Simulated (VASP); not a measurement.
A run of VASP 6.6.1 is set up as follows.

INCAR

```
PREC = Accurate
ENCUT = 520
EDIFF = 1E-7
ISMEAR = -1
SIGMA = 0.08
LREAL = False
LASPH = True
NELM = 60
ALGO = Normal
ISIF = 2
LWAVE = False
LCHARG = False
GGA = PE
NBANDS = 19
```

KPOINTS

```
Automatic mesh
0
Gamma
  9 9 9
```

The input POSCAR:

```
Cd
1.0
    0.0000000000      3.3947638117      3.3947638117
    3.3947638117      0.0000000000      3.3947638117
    3.3947638117      3.3947638117      0.0000000000
Cd
2
Direct
    0.0000000000      0.0000000000      0.0000000000
    0.2500000000      0.2500000000      0.2500000000
```

Potentials or basis: VASP PAW PBE potentials, release 64 (Cd).

The run is started by

```bash
$ cat potpaw_PBE.64/Cd/POTCAR > POTCAR
$ mpirun -np 1 vasp_std > vasp.out
```

Q: What does it give for the pressure?

A: -0.5 GPa.

Q: Estimate the band gap on the k mesh.

A: Zero (band 12 reaches 4.01 eV, above the bottom of band 13 at -0.38 eV).

Run time: the PBE single point behind this (2 atoms in its input) took 31 s of wall time on one MPI rank of Intel Xeon Platinum 8488C (Sapphire Rapids). The host was shared, so the time is rough.
